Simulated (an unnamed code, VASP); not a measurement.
# Two plane-wave programs on Te2Mo

```xyz
6
Lattice="6.4453 0.0000 0.0000 0.0000 3.5262 0.0000 -0.0869 0.0000 36.6519" Properties=species:S:1:pos:R:3 pbc="T T T"
Te    2.7197    2.6447   19.8178
Te    3.6388    0.8816   16.8341
Te    5.8868    0.8816   20.3978
Te    0.4716    2.6447   16.2541
Mo    1.1256    0.8816   18.2331
Mo    5.2328    2.6447   18.4189
```

Alike in both runs: task single point; functional RPBE; dispersion D3(BJ); k mesh 4 × 8 × 1; occupations fermi-dirac, width 0.05 eV; no spin polarisation.

```csv
,VASP,unnamed code
version,VASP 6.6.1,unnamed code
potentials or method,"VASP PAW PBE potentials, release 64 (Te, Mo_sv)",unnamed-code PAW
plane-wave cutoff (eV),520,420
valence electrons in the cell,52,92
```

VASP gave:

| Item | Value |
| --- | --- |
| gap on the k mesh at the Fermi level (eV) | none |
| rms of the force components (eV/Å) | 0.831 |

Question: What did the unnamed code give for the same quantities?

Answer: gap on the k mesh at the Fermi level (eV): none; rms of the force components (eV/Å): 0.832.

VASP's potentials were made for PBE, not for RPBE. Atom by atom the forces differ by 0.003 eV/Å (rms over components). A gap of «none» marks a metal or a gap that the smearing closes. VASP's potentials hold 52 valence electrons a cell and the unnamed code's 92, so a difference there can come from the potentials and not from the codes.

Spin-orbit coupling is off throughout.

Cost of the runs:

|  | VASP | unnamed code |
| --- | --- | --- |
| wall time | not given | 22 s |
| run on | 1 core | 2 threads |
| processor | Intel Xeon 6975P-C (Granite Rapids) | Arm Neoverse V1 |
| launch command | `mpirun -np 1 vasp_std > vasp.out` | `dft run input.yaml --threads 2 --pin off --max-ram 5120MiB --backend cpu --events-out ev --progress --plain --runs-dir out` |

Each run was timed once on a host shared with other jobs, which can slow it. A time includes anything else that the run computed. The unnamed code was a development build.
